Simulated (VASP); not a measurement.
A run of VASP 6.6.1 is set up as follows.

POSCAR

```
TlCl
1.0
    3.7936346945      0.0000000000      0.0000000000
    0.0000000000      3.7936346945      0.0000000000
    0.0000000000      0.0000000000      3.7936346945
Tl Cl
1 1
Direct
    0.0000000000      0.0000000000      0.0000000000
    0.5000000000      0.5000000000      0.5000000000
```

Contents of INCAR.step1:

```
SYSTEM = TlCl
PREC = Accurate ; ENCUT = 550
ISMEAR = 0 ; SIGMA = 0.01
LREAL = .FALSE. ; LASPH = .TRUE.
NELM = 120 ; NBANDS = 17
GGA = PE ; ALGO = Normal
EDIFF = 1E-5 ; LWAVE = .TRUE.
LCHARG = .FALSE. ; GGA_COMPAT = .FALSE.
```

Contents of INCAR.step2:

```
SYSTEM = TlCl
PREC = Accurate ; ENCUT = 550
EDIFF = 1E-6 ; ISMEAR = 0
SIGMA = 0.01 ; LREAL = .FALSE.
LASPH = .TRUE. ; NELM = 120
ALGO = Normal ; ISIF = 2
LWAVE = .FALSE. ; LCHARG = .TRUE.
METAGGA = R2SCAN ; LMIXTAU = .TRUE.
LELF = .TRUE. ; LVHAR = .TRUE.
NBANDS = 17 ; ISTART = 1
GGA_COMPAT = .FALSE.
```

The input KPOINTS:

```
regular mesh
0
G
  4 4 4
  0 0 0
```

Potentials or basis: VASP PAW PBE potentials, release 64 (Tl_d, Cl).

Run with:

```sh
$ cat potpaw_PBE.64/Tl_d/POTCAR potpaw_PBE.64/Cl/POTCAR > POTCAR
$ cp INCAR.step1 INCAR
$ mpirun -np 1 vasp_std > vasp.out
$ cp INCAR.step2 INCAR
$ mpirun -np 1 vasp_std > vasp.out
```

(1) Predict the band gap on the k mesh.

(2) Estimate the pressure.

Results:

(1) 2.42 eV, direct.

(2) 1.1 GPa.

Caveat: the PAW data sets were made with another functional, which shifts forces and pressure a little; spin-orbit coupling is left out, which moves the levels of the heavy elements.

The r2SCAN single point behind this (2 atoms in its input) took 19 s of wall time on one MPI rank of Intel Xeon 6975P-C (Granite Rapids). The host was shared, so the time is rough.
